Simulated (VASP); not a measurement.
Runs of VASP 6.6.1 on CdF2. The structure is cubic, space group Fm-3m (No. 225). Conventional cell: a = 5.388 Å, b = 5.388 Å, c = 5.388 Å, α = 90.00°, β = 90.00°, γ = 90.00°. Within 3.1 Å of Cd (site symmetry m-3m) lie 8 F at 2.33 Å. F (site symmetry -43m) has 4 Cd at 2.33 Å and 6 F at 2.69 Å within 3.1 Å. 

```tsv
level	k mesh	cutoff (eV)	smearing	grid for exact exchange (PRECFOCK)	share of exact exchange	screening parameter	gap on the mesh (eV)	pressure (GPa)
PBE	9 × 9 × 9	600	gaussian 0.027 eV	-	-	-	3.10	6.0
PBE	9 × 9 × 9	600	gaussian 0.026 eV	-	-	-	3.10	6.0
r2SCAN-based global hybrid with 15 % exact exchange	5 × 5 × 5	520	fermi-dirac 0.05 eV	Normal	0.15	-	5.40	-0.2
PBE	9 × 9 × 9	600	gaussian 0.017 eV	-	-	-	3.10	6.0
PBE-based screened hybrid with 25 % exact exchange	5 × 5 × 5	520	fermi-dirac 0.05 eV	Normal	0.25	0.3 1/Å	4.98	(a)
PBE	9 × 9 × 9	600	gaussian 0.019 eV	-	-	-	3.10	6.0
PBE	9 × 9 × 9	600	gaussian 0.02 eV	-	-	-	3.10	6.0
PBE	9 × 9 × 9	600	gaussian 0.022 eV	-	-	-	3.10	6.0
PBE	9 × 9 × 9	600	gaussian 0.023 eV	-	-	-	3.10	6.0
PBE	9 × 9 × 9	600	gaussian 0.025 eV	-	-	-	3.10	6.0
```

Alike in all rows: potentials or basis VASP PAW PBE potentials, release 64 (Cd, F); no spin polarisation; cell as given.

Q: Estimate the missing entries.

A: (a) 2.8.

Caveats: an odd mesh through Γ misses points on the zone boundary, where band edges can lie; the cell stands under pressure (at least some runs); the PAW data sets were made with another functional, which shifts forces and pressure a little (at least some runs).

A k mesh can miss the band edges, and the runs leave out spin-orbit coupling on Cd.

Run times: 10 timed runs behind this (inputs of 3 atoms) took 31 s to 42 min of wall time each (median 32 s), on one MPI rank of various AMD EPYC and Intel Xeon processors. Launch command: `mpirun -np 1 vasp_std > vasp.out`. The hosts were shared with other jobs.
